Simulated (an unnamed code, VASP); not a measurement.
**Two plane-wave programs on C**

INCAR

```
SYSTEM = C
ALGO = Normal ; EDIFF = 1E-7
EDIFFG = -0.04 ; ENCUT = 1300
GGA = PS ; GGA_COMPAT = .FALSE.
IBRION = 2 ; ISIF = 3
ISMEAR = 0 ; LASPH = .TRUE.
LCHARG = .FALSE. ; LREAL = .FALSE.
LWAVE = .FALSE. ; NELM = 120
NELMIN = 4 ; NSW = 90
PREC = Accurate ; SIGMA = 0.1
```

File KPOINTS:

```
k-points
0
G
  10 10 10
  0 0 0
```

Contents of POSCAR:

```
C
1.0
   -1.2309364123      1.2309364123      1.8726901807
    1.2309364123     -1.2309364123      1.8726901807
    1.2309364123      1.2309364123     -1.8726901807
C
1
Direct
    0.0000000000      0.0000000000      0.0000000000
```

Input for the unnamed code:

```yaml
crystal:
  lattice:
    - [-1.2309364123, 1.2309364123, 1.8726901807]
    - [1.2309364123, -1.2309364123, 1.8726901807]
    - [1.2309364123, 1.2309364123, -1.8726901807]
  atoms:
    - { symbol: C, position: [0.0, 0.0, 0.0] }
basis:
  ecutwfc: 420
kpoints:
  mp_grid: { grid: [10, 10, 10] }
hamiltonian:
  xc: pbesol
scf:
  occupations: { method: gaussian, width: 0.1 }
  lower_state_search: "off"
output:
  forces: true
  stress: true
  eigenvalues: true
relax:
  adjacent_minimum: "off"
  f_tol: 0.04
  max_steps: 70
  cell: { stress_tol: 0.4 }
```

Alike in both runs: task relaxation of cell and atoms; functional PBEsol; k mesh 10 × 10 × 10; occupations gaussian, width 0.1 eV; no spin polarisation.

```csv
,VASP,unnamed code
version,VASP 6.6.1,unnamed code
potentials or method,"VASP PAW PBE potentials, release 64 (C_h), cutoff 1300 eV","scalar-relativistic, plane waves, PAW"
valence electrons in the cell,4,4
```

|  | VASP | unnamed code | unnamed code less VASP |
| --- | --- | --- | --- |
| gap on the k mesh at the Fermi level, each at its own relaxed structure (eV) | none | none | - |
| relaxed volume (Å³/atom) | 7.62 | 8.13 | +0.512 |
| relaxed length of the cell vector where the two differ most in proportion (Å) | 3.161 | 3.342 | +0.1810 |

VASP's potentials were made for PBE, not for PBEsol. A gap of «none» marks a metal or a gap that the smearing closes. One of these differences is far larger than is usual between the two programs; its cause wasn't traced.

The k mesh is coarse, so the values compare programs but aren't converged. Noted on VASP's run: the volume moved by over 15 %.
